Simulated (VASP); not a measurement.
TlCl, 2 atoms in the cell. Symmetry: Pm-3m, No. 221, cubic system. The conventional cell has a = 3.838 Å, b = 3.838 Å, c = 3.838 Å, α = 90.00°, β = 90.00°, γ = 90.00°. Tl (site symmetry m-3m) has 8 Cl at 3.32 Å and 6 Tl at 3.84 Å within 4.4 Å. Cl (site symmetry m-3m) has 8 Tl at 3.32 Å and 6 Cl at 3.84 Å within 4.4 Å. 

| Item | Value |
| --- | --- |
| Program | VASP 6.6.1 |
| Task | single point |
| Functional | PBE |
| Dispersion | D3(BJ) |
| Potentials or basis | VASP PAW PBE potentials, release 64 (Tl_d, Cl) |
| Cutoff | 500 eV |
| k mesh | 8 × 8 × 8 |
| Occupations | gaussian, width 0.02 eV |
| Spin | no spin polarisation |
| Dipole correction | no |
| Further INCAR settings | ALGO = Normal; EDIFF = 1e-06; NBANDS = 17 |

Potentials or basis: VASP PAW PBE potentials, release 64 (Tl_d, Cl).

The run is started by

```console
$ cat potpaw_PBE.64/Tl_d/POTCAR potpaw_PBE.64/Cl/POTCAR > POTCAR
$ mpirun -np 1 vasp_std > vasp.out
```

Hardware: 1 thread of Intel(R) Xeon(R) Platinum 8488C (Sapphire Rapids), on a shared host.

Estimate the wall time of this run.

Run time: 12 s on 1 thread of Intel(R) Xeon(R) Platinum 8488C (Sapphire Rapids) (shared host), peak memory 0.18 GiB. Counts: scf iterations 12, k points 35.
